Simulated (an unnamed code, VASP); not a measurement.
## Two plane-wave programs on CuO

```
CELL_PARAMETERS angstrom
2.28393 2.28393 0.00000
-2.28393 2.28393 0.00000
0.00000 0.00000 4.56786
ATOMIC_POSITIONS crystal
Cu 0.00000 0.00000 0.00000
Cu 0.50000 0.50000 0.50000
O 0.50000 0.00000 0.25000
O 0.00000 0.50000 0.75000
```

Alike in both runs: task single point; functional r2SCAN; k mesh 7 × 7 × 5; collinear spin.

|  | VASP | unnamed code |
| --- | --- | --- |
| version | VASP 6.6.1 | unnamed code |
| potentials or method | VASP PAW PBE potentials, release 64 (Cu, O), cutoff 660 eV | PAW plane waves |
| occupations | fermi-dirac, width 0.1 eV | fermi-dirac |
| valence electrons in the cell | 34 | 50 |

VASP gave:

| Quantity | Value |
| --- | --- |
| pressure (GPa) | -8.7 |
| traceless stress, the component that is largest in VASP (GPa) | 0.06 |
| net moment per atom (μB) | 0.00 |
| size of the moment on the site where the two differ most (μB) | 0.00 |

Q: What did the unnamed code give for the same quantities?

A: Pressure (GPa): -9.1; traceless stress, the component that is largest in VASP (GPa): 0.05; net moment per atom (μB): 0.00; size of the moment on the site where the two differ most (μB): 0.05.

VASP's potentials were made for PBE, not for r2SCAN. Site moments also hang on the region over which each program counts them. VASP's potentials hold 34 valence electrons a cell and the unnamed code's 50, so a difference there can come from the potentials and not from the codes. The unnamed code's warnings: seeded moment not kept, stability check not made.
